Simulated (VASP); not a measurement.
# AlSi11N15 (a cell with a defect) in VASP: a series of runs

Runs on AlSi11N15 (a cell with a defect). Level: PBE. Tasks: single point.

Program: VASP 6.6.1. These are calculated values, not measurements. Logs are shortened: lines on timing, memory, paths and dates and some standing lists are left out, and cuts for length are marked.

### Step 1. The cell of the first run

The cell holds a defect, 27 atoms: a = 7.663 Å, b = 7.663 Å, c = 5.852 Å, α = 90.00°, β = 90.00°, γ = 120.00°.

### Step 2. Single point, PBE

Contents of INCAR:

```
SYSTEM = AlSi11N15
PREC = Accurate ; ENCUT = 520
EDIFF = 1E-6 ; ISMEAR = -1
SIGMA = 0.01 ; LREAL = .FALSE.
LASPH = .TRUE. ; NELM = 120
ALGO = Normal ; ISIF = 2
LWAVE = .FALSE. ; LCHARG = .FALSE.
GGA = PE ; NBANDS = 80
NELECT = 120.0 ; GGA_COMPAT = .FALSE.
```

Contents of KPOINTS:

```
Automatic mesh
0
G
  1 1 1
  0 0 0
```

Contents of POSCAR:

```
AlSi11N15
1.0
    7.6633883300      0.0000000000      0.0000000000
   -3.8316941700      6.6366889800      0.0000000000
    0.0000000000      0.0000000000      5.8522780000
Si N Al
11 15 1
Direct
    0.2711568443      0.8594749607      0.3783637756
    0.3999601089      0.2455093202      0.1236636400
    0.8415483753      0.6029807954      0.1212167296
    0.1665511987      0.4174708214      0.3711570093
    0.5884788483      0.7536099725      0.3681925226
    0.7744852920      0.1748828374      0.1241766027
    0.2746817519      0.8631395892      0.8697122727
    0.8827526414      0.6853209505      0.6224336916
    0.1673080579      0.4216864778      0.8797736540
    0.5915787982      0.7538965612      0.8819844170
    0.7826816473      0.1348250615      0.6268506042
    0.3367152731      0.6752237469      0.3801529934
    0.6686312820      0.3367249854      0.1158386529
    0.9926505823      0.7078476955      0.3736797876
    0.3166524276      0.9856030650      0.1252056037
    0.6659522988      0.6862351112      0.1261368650
    0.3125082006      0.3039072655      0.3633526979
    0.0248563189      0.3661765690      0.1259121662
    0.7203375939      0.0227295569      0.3692883352
    0.3404226408      0.6790622573      0.8682396838
    0.9951632904      0.7092762693      0.8700695695
    0.4186860295      1.0368958107      0.6338299377
    0.6536390317      0.6690872532      0.6241121833
    0.3123852601      0.3084292493      0.8878737476
    0.0174225331      0.3436071823      0.6252464425
    0.7369797432      0.0212856140      0.8831419150
    0.4064798248      0.2747303671      0.6270124215
```

Potentials or basis: VASP PAW PBE potentials, release 64 (Si, N, Al).

Run with:

```sh
$ cat potpaw_PBE.64/Si/POTCAR potpaw_PBE.64/N/POTCAR potpaw_PBE.64/Al/POTCAR > POTCAR
$ mpirun -np 1 vasp_gam > vasp.out
```

OUTCAR:

```text
SYSTEM = AlSi11N15
   PREC = Accurate
   ENCUT = 520
   EDIFF = 1E-6
   ISMEAR = -1
   LREAL = .FALSE.
   LASPH = .TRUE.
   NELM = 120
   ISIF = 2
   GGA = PE
   NELECT = 120.0

 ion  position               nearest neighbor table
   1  0.271  0.859  0.378-  15 1.71  12 1.72  14 1.85  22 1.96   7 2.88   5 2.92   8 2.95   7 2.98
                             2 3.00   4 3.07  27 3.17
   2  0.400  0.246  0.124-  24 1.71  17 1.71  15 1.76  13 1.81  27 2.91  27 2.95   7 2.98   1 3.00
                             4 3.06   9 3.07   3 3.11
   3  0.842  0.603  0.121-  16 1.75  13 1.79  14 1.80  21 1.80   8 2.97   8 2.98  10 3.03   6 3.06
                             5 3.07   2 3.11
   4  0.167  0.417  0.371-  18 1.72  17 1.73  12 1.74  25 1.79   9 2.88   5 2.96  27 2.97   9 2.98
                             6 3.00  11 3.04   2 3.06   1 3.07
   5  0.588  0.754  0.368-  12 1.71  16 1.71  19 1.79  23 1.80  10 2.85   1 2.92  11 2.95   8 2.96
                             4 2.96  10 3.01   3 3.07   6 3.15
   6  0.774  0.175  0.124-  18 1.74  19 1.76  26 1.77  13 1.79  11 2.93  11 2.96   4 3.00   9 3.00
                             3 3.06  10 3.14   5 3.15
   7  0.275  0.863  0.870-  15 1.71  20 1.72  22 1.85  21 1.86   1 2.88  10 2.94   1 2.98   8 2.98
                             2 2.98   9 3.06  27 3.13
   8  0.883  0.685  0.622-  14 1.65  21 1.65  23 1.70   1 2.95  10 2.96   5 2.96   3 2.97   7 2.98
                             3 2.98
   9  0.167  0.422  0.880-  24 1.72  18 1.73  20 1.74  25 1.79   4 2.88  10 2.96   4 2.98  27 2.98
                             6 3.00  11 3.04   7 3.06   2 3.07
  10  0.592  0.754  0.882-  16 1.71  20 1.71  26 1.78  23 1.80   5 2.85  11 2.94   7 2.94   8 2.96
                             9 2.96   5 3.01   3 3.03   6 3.14
  11  0.783  0.135  0.627-  26 1.68  19 1.68  25 1.71   6 2.93  10 2.94   5 2.95   6 2.96   4 3.04
                             9 3.04
  12  0.337  0.675  0.380-   5 1.71   1 1.72   4 1.74
  13  0.669  0.337  0.116-   6 1.79   3 1.79   2 1.81
  14  0.993  0.708  0.374-   8 1.65   3 1.80   1 1.85
  15  0.317  0.986  0.125-   1 1.71   7 1.71   2 1.76
  16  0.666  0.686  0.126-  10 1.71   5 1.71   3 1.75
  17  0.313  0.304  0.363-   2 1.71   4 1.73  27 1.76
  18  0.025  0.366  0.126-   4 1.72   9 1.73   6 1.74
  19  0.720  0.023  0.369-  11 1.68   6 1.76   5 1.79
  20  0.340  0.679  0.868-  10 1.71   7 1.72   9 1.74
  21  0.995  0.709  0.870-   8 1.65   3 1.80   7 1.86
  22  0.419  0.037  0.634-   7 1.85  27 1.87   1 1.96
  23  0.654  0.669  0.624-   8 1.70  10 1.80   5 1.80
  24  0.312  0.308  0.888-   2 1.71   9 1.72  27 1.76
  25  0.017  0.344  0.625-  11 1.71   4 1.79   9 1.79
  26  0.737  0.021  0.883-  11 1.68   6 1.77  10 1.78
  27  0.406  0.275  0.627-  24 1.76  17 1.76  22 1.87   2 2.91   2 2.95   4 2.97   9 2.98   7 3.13
                             1 3.17

  LATTYP: Found a hexagonal cell.
 ALAT       =     7.6633883300
 C/A-ratio  =     0.7636671597

  Lattice vectors:

 A1 = (   7.6633883300,   0.0000000000,   0.0000000000)
 A2 = (  -3.8316941700,   6.6366889800,   0.0000000000)
 A3 = (   0.0000000000,   0.0000000000,   5.8522780000)

Analysis of symmetry for initial positions (statically):
=====================================================================
 Subroutine PRICEL returns:
 Original cell was already a primitive cell.

 Routine SETGRP: Setting up the symmetry group for a
 hexagonal supercell.

 Subroutine GETGRP returns: Found  1 space group operations
 (whereof  1 operations were pure point group operations)
 out of a pool of 24 trial point group operations.

The static configuration has the point symmetry C_1 .

Analysis of symmetry for dynamics (positions and initial velocities):
=====================================================================
 Subroutine PRICEL returns:
 Original cell was already a primitive cell.

 Routine SETGRP: Setting up the symmetry group for a
 hexagonal supercell.

 Subroutine GETGRP returns: Found  1 space group operations
 (whereof  1 operations were pure point group operations)
 out of a pool of 24 trial point group operations.

The dynamic configuration has the point symmetry C_1 .

 Subroutine INISYM returns: Found  1 space group operations
 (whereof  1 operations are pure point group operations),
 and found     1 'primitive' translations

----------------------------------------------------------------------------------------

                                     Primitive cell

  volume of cell :     297.6441

  direct lattice vectors                    reciprocal lattice vectors
     7.663388330  0.000000000  0.000000000     0.130490582  0.075338772  0.000000000
    -3.831694170  6.636688980  0.000000000     0.000000000  0.150677545  0.000000000
     0.000000000  0.000000000  5.852278000     0.000000000  0.000000000  0.170873632

  length of vectors
     7.663388330  7.663388339  5.852278000     0.150677545  0.150677545  0.170873632

  position of ions in fractional coordinates (direct lattice)
     0.271156844  0.859474961  0.378363776
     0.399960109  0.245509320  0.123663640
     0.841548375  0.602980795  0.121216730
     0.166551199  0.417470821  0.371157009
     0.588478848  0.753609973  0.368192523
     0.774485292  0.174882837  0.124176603
[... 19 lines left out ...]
     0.736979743  0.021285614  0.883141915
     0.406479825  0.274730367  0.627012421

  ion indices of the primitive-cell ions
   primitive index   ion index
                 1           1
                 2           2
                 3           3
                 4           4
                 5           5
                 6           6
[... 19 lines left out ...]
                26          26
                27          27

----------------------------------------------------------------------------------------

 KPOINTS: Automatic mesh

Automatic generation of k-mesh.
 Grid dimensions read from file:
 generate k-points for:    1    1    1

 Generating k-lattice:

  Cartesian coordinates                     Fractional coordinates (reciprocal lattice)
     0.130490582  0.075338772  0.000000000     1.000000000  0.000000000  0.000000000
     0.000000000  0.150677545  0.000000000     0.000000000  1.000000000  0.000000000
     0.000000000  0.000000000  0.170873632     0.000000000  0.000000000  1.000000000

  Length of vectors
     0.150677545  0.150677545  0.170873632

  Shift w.r.t. Gamma in fractional coordinates (k-lattice)
     0.000000000  0.000000000  0.000000000

 Subroutine IBZKPT returns following result:
 ===========================================

 Found      1 irreducible k-points:

 Following reciprocal coordinates:
            Coordinates               Weight
  0.000000  0.000000  0.000000      1.000000
   k-points           NKPTS =      1   k-points in BZ     NKDIM =      1   number of bands    NBANDS=     80
   number of dos      NEDOS =    301   number of ions     NIONS =     27
   total plane-waves  NPLWV = 172800
   dimension x,y,z NGX =    60 NGY =   60 NGZ =   48
   dimension x,y,z NGXF=   120 NGYF=  120 NGZF=   96
   ions per type =              11  15   1
   NGX,Y,Z   is equivalent  to a cutoff of  13.02, 13.02, 13.64 a.u.
   NGXF,Y,Z  is equivalent  to a cutoff of  26.03, 26.03, 27.27 a.u.
 SYSTEM =  AlSi11N15
   PREC   = accura    normal or accurate (medium, high low for compatibility)
   ISTART =      0    job   : 0-new  1-cont  2-samecut
   ICHARG =      2    charge: 1-file 2-atom 10-const
   ISPIN  =      1    spin polarized calculation?
   LNONCOLLINEAR =      F non collinear calculations
   LSORBIT =      F    spin-orbit coupling
   LASPH  =      T    aspherical Exc in radial PAW
   ENCUT  =  520.0 eV  38.22 Ry    6.18 a.u.  14.25 14.25 10.88*2*pi/ulx,y,z
   NELM   =    120;   NELMIN=  2; NELMDL= -5     # of ELM steps
   EDIFF  = 0.1E-05   stopping-criterion for ELM
   LREAL  =      F    real-space projection
   EDIFFG = 0.1E-04   stopping-criterion for IOM
   NSW    =      0    number of steps for IOM
   IBRION =     -1    ionic relax: 0-MD 1-quasi-New 2-CG
   NFREE  =      0    steps in history (QN), initial steepest desc. (CG)
   ISIF   =      2    stress and relaxation
   ISYM   =      2    0-nonsym 1-usesym 2-fastsym
   POTIM  = 0.5000    time-step for ionic-motion
   TEBEG  =    0.0;   TEEND  =   0.0 temperature during run
   PSTRESS=    0.0 pullay stress
   NELECT =     120.0000    total number of electrons
   NUPDOWN=      -1.0000    fix difference up-down
   EMIN   =  10.00;   EMAX   =-10.00  energy-range for DOS
   EFERMI =   0.00;   METHOD = LEGACY
   ISMEAR =    -1;   SIGMA  =   0.01  broadening in eV -4-tet -1-fermi 0-gaus
   EFERMI_NEDOS =   21; number of points for ismear=-14 and -15
   IALGO  =     38    algorithm
   IMIX   =      4    mixing-type and parameters
     AMIX     =   0.40;   BMIX     =  1.00
     AMIX_MAG =   1.60;   BMIX_MAG =  1.00
  volume/ion in A,a.u.               =      11.02        74.39
  Fermi-wavevector in a.u.,A,eV,Ry     =   1.209399  2.285432 19.900496  1.462645
  Thomas-Fermi vector in A             =   2.344977
   LORBIT       =      0    0 simple, 1 ext, 2 COOP (PROOUT), +10 PAW based schemes
   GGA     = PE    functional components
   LHFCALC =     F    Hartree Fock is set to
   AEXX    =    0.0000 exact exchange contribution
   IVDW    =     0    specifies the selected vdW correction
   LEPSILON=     F    determine dielectric tensor
   LRPA    =     F    only Hartree local field effects (RPA)
 non-spin polarized calculation
  energy-cutoff  :      520.00
  volume of cell :      297.64
 maximum number of plane-waves:      3980
 NGX is ok and might be reduce to    60
   NGX = 29   NGY = 29   NGZ = 21

 number of electron     120.0000000 magnetization

 Free energy of the ion-electron system (eV)
  ---------------------------------------------------
  ext. energy  EPLUGINS =         0.00000000
  ---------------------------------------------------
  free energy    TOTEN  =      -223.72592619 eV

  energy without entropy =     -223.72592619  energy(sigma->0) =     -223.72592619

 E-fermi :   6.5115     XC(G=0): -10.4457

 val. band max:        6.1921336625   @ k =   0.0000   0.0000   0.0000
 cond. band min:       7.8580843728   @ k =   0.0000   0.0000   0.0000
 fundamental gap:      1.6659507103
 Fermi energy:         6.5114668560

 k-point     1 :       0.0000    0.0000    0.0000
  band No.  band energies     occupation
      1     -11.5929      2.00000
      2     -10.4034      2.00000
      3     -10.1319      2.00000
      4      -9.4877      2.00000
      5      -9.4545      2.00000
      6      -9.3297      2.00000
[... 64 lines left out ...]
     71      11.6316      0.00000
     72      11.7400      0.00000
 [bands above 72 left out]

------------------------ aborting loop because EDIFF is reached ----------------------------------------

  FORCE on cell =-STRESS in cart. coord.  units (eV):
  Direction    XX          YY          ZZ          XY          YZ          ZX
  --------------------------------------------------------------------------------------
  -------------------------------------------------------------------------------------
  Total      -26.4586353    -32.8577322      0.1880003     -6.2012715     -0.6819254     -0.2184047
  in kB     -142.4232118   -176.8686745      1.0119797    -33.3805954     -3.6707112     -1.1756427
  external PRESSURE =    -106.0933022 kB  Pullay stress =       0.0000000 kB

 VOLUME and BASIS-vectors are now :
 -----------------------------------------------------------------------------
  energy-cutoff  :      520.00
  volume of cell :      297.64
      direct lattice vectors                 reciprocal lattice vectors
     7.663388330  0.000000000  0.000000000     0.130490582  0.075338772  0.000000000
    -3.831694170  6.636688980  0.000000000     0.000000000  0.150677545  0.000000000
     0.000000000  0.000000000  5.852278000     0.000000000  0.000000000  0.170873632

 POSITION                                       TOTAL-FORCE (eV/Angst)
 -----------------------------------------------------------------------------------
     -1.21526      5.70407      2.21429         0.315506      0.399568      0.164694
      2.12433      1.62937      0.72371         0.054177      0.101436      0.040035
      4.13867      4.00180      0.70939         0.150948      0.205576      0.057203
     -0.32327      2.77062      2.17211         0.000376      0.178318     -0.032281
      1.62214      5.00147      2.15476         0.054048      0.008008      0.007357
      5.26508      1.16064      0.72672        -0.025070      0.129985      0.024432
[... 19 lines left out ...]
      5.56620      0.14127      5.16839        -0.306890      0.074831     -0.021817
      2.06233      1.82330      3.66945        -0.206970     -0.738748     -0.009250
 -----------------------------------------------------------------------------------
    total drift:                                0.000000      0.000302     -0.000005

  FREE ENERGIE OF THE ION-ELECTRON SYSTEM (eV)
  ---------------------------------------------------
  free  energy   TOTEN  =      -223.7259261869 eV

  energy  without entropy=     -223.7259261869  energy(sigma->0) =     -223.72592619
```

It took 26 s on 1 thread of Intel Xeon 6975P-C (Granite Rapids), shared host; peak memory 0.39 GiB.

What came out:

| Quantity | Value |
| --- | --- |
| Free energy | -223.7259 eV |
| Largest force | 2.594 eV/Å |

Forces on the atoms (eV/Å):
```
Si   0.316  0.400  0.165
Si   0.054  0.101  0.040
Si   0.151  0.206  0.057
Si   0.000  0.178 -0.032
Si   0.054  0.008  0.007
Si  -0.025  0.130  0.024
Si   0.175  0.195  0.170
Si   0.018  0.243  0.035
Si   0.038  0.074  0.023
Si  -0.004 -0.054 -0.017
Si   0.401 -0.177 -0.104
N    0.055  0.081  0.038
N    0.037  0.120  0.120
N    0.150  0.322  0.106
N    0.101  0.125  0.087
N    0.065  0.083 -0.021
N   -0.033  0.060 -0.028
N    0.030  0.072 -0.026
N    0.124  0.077 -0.085
N   -0.006 -0.019  0.048
N    0.045  0.276  0.018
N   -1.351 -2.121 -0.638
N    0.044  0.226  0.009
N    0.048  0.011  0.038
N    0.027  0.046 -0.004
N   -0.307  0.075 -0.022
Al  -0.207 -0.739 -0.009
```

Levels at points of the mesh, in eV from the Fermi level:
| k point | band 58 | band 59 | band 60 | band 61 | band 62 | band 63 |
| --- | --- | --- | --- | --- | --- | --- |
| (0.00, 0.00, 0.00) | -1.06 | -0.51 | -0.32 | 1.35 | 2.95 | 3.24 |

Caveat: the k points lie up to 1.07 Å⁻¹ apart, too coarse for converged energies, forces and pressures; the cell carries a net charge on a neutralising background, which shifts energy and pressure; the cell is charged against a uniform background, so pressure and absolute levels hang on convention.

### Step 3. Single point, PBE

Contents of INCAR:

```
SYSTEM = AlSi11N15
PREC = Accurate
ENCUT = 520
EDIFF = 1E-6
ISMEAR = -1
SIGMA = 0.01
LREAL = .FALSE.
LASPH = .TRUE.
NELM = 120
ALGO = Normal
ISIF = 2
LWAVE = .FALSE.
LCHARG = .FALSE.
GGA = PE
NBANDS = 80
GGA_COMPAT = .FALSE.
```

KPOINTS is that of step 2.

Contents of POSCAR:

```
AlSi11N15
1.0
    7.6633883300      0.0000000000      0.0000000000
   -3.8316941700      6.6366889800      0.0000000000
    0.0000000000      0.0000000000      5.8522780000
Si N Al
11 15 1
Direct
    0.2310804831      0.8182794186      0.3750423339
    0.4026955534      0.2281464454      0.1241156008
    0.8248544883      0.5953539501      0.1241067154
    0.1749307562      0.4004031239      0.3714080227
    0.5980901828      0.7705553199      0.3748094332
    0.7679438475      0.1768042775      0.1241077406
    0.2310847922      0.8182872538      0.8731774191
    0.8250399190      0.5900184583      0.6241067154
    0.1749363190      0.4004082469      0.8768086547
    0.5980881796      0.7705536624      0.8734036558
    0.7789223752      0.1768008119      0.6241080824
    0.3355716561      0.6638757690      0.3775357220
    0.6642906719      0.3349167042      0.1241133794
    0.9685126005      0.6729840759      0.3764694705
    0.3083290268      0.9658135283      0.1241159425
    0.6746434986      0.7076426233      0.1241075697
    0.3191839173      0.2874089784      0.3645585531
    0.0285679714      0.3391352234      0.1241062027
    0.7047838827      0.0328315822      0.3747648352
    0.3355734697      0.6638804400      0.8706707029
    0.9685158952      0.6729904043      0.8717466942
    0.6814018691      1.3332990331      0.6241082532
    0.6693570024      0.6986848433      0.6241048358
    0.3192081475      0.2874336896      0.8836663262
    0.0400086331      0.3262078435      0.6241092785
    0.7047804092      0.0328303768      0.8734484247
    0.4110126527      0.2365328562      0.6241111581
```

Potentials or basis: VASP PAW PBE potentials, release 64 (Si, N, Al).

Run with:

```sh
$ cat potpaw_PBE.64/Si/POTCAR potpaw_PBE.64/N/POTCAR potpaw_PBE.64/Al/POTCAR > POTCAR
$ mpirun -np 1 vasp_gam > vasp.out
```

Run time: 55 s. Hardware: 1 thread of Intel Xeon (Emerald Rapids), shared host; peak memory 0.41 GiB.

The run converged. Its results:

```yaml
Free_energy: -212.2727 eV
Pressure: 2.2 GPa
Largest_force: 0.027 eV/Å
```

Forces on the atoms (eV/Å):
```
Si  -0.009 -0.003 -0.015
Si  -0.003 -0.012 -0.001
Si   0.002  0.014  0.000
Si  -0.001 -0.004  0.003
Si   0.009 -0.002  0.001
Si   0.004 -0.003  0.000
Si  -0.009 -0.003  0.015
Si  -0.008  0.011  0.000
Si  -0.002 -0.004 -0.003
Si   0.009 -0.002 -0.001
Si   0.006 -0.007  0.000
N    0.011 -0.008  0.004
N   -0.004 -0.003  0.000
N   -0.009 -0.006  0.009
N   -0.003  0.027 -0.001
N   -0.005 -0.001  0.000
N    0.003 -0.003 -0.007
N    0.007  0.001  0.000
N    0.001  0.004  0.002
N    0.010 -0.008 -0.004
N   -0.009 -0.006 -0.009
N    0.002 -0.006  0.000
N    0.003  0.004  0.000
N    0.002 -0.003  0.008
N    0.000  0.002  0.000
N    0.001  0.004 -0.001
Al  -0.007  0.013  0.000
```

Stress tensor (GPa, compression positive):
```
-0.14 -0.21  0.00
-0.21 -3.94  0.00
 0.00  0.00 10.73
```

Levels at points of the mesh, in eV from the Fermi level:
| k point | band 58 | band 59 | band 60 | band 61 | band 62 | band 63 | band 64 | band 65 |
| --- | --- | --- | --- | --- | --- | --- | --- | --- |
| (0.00, 0.00, 0.00) | -1.32 | -0.78 | -0.77 | -0.26 | 2.98 | 3.08 | 4.01 | 4.26 |

Caveat: the k points lie up to 1.07 Å⁻¹ apart, too coarse for converged energies, forces and pressures.

(Part 1 of 2 ends here.)
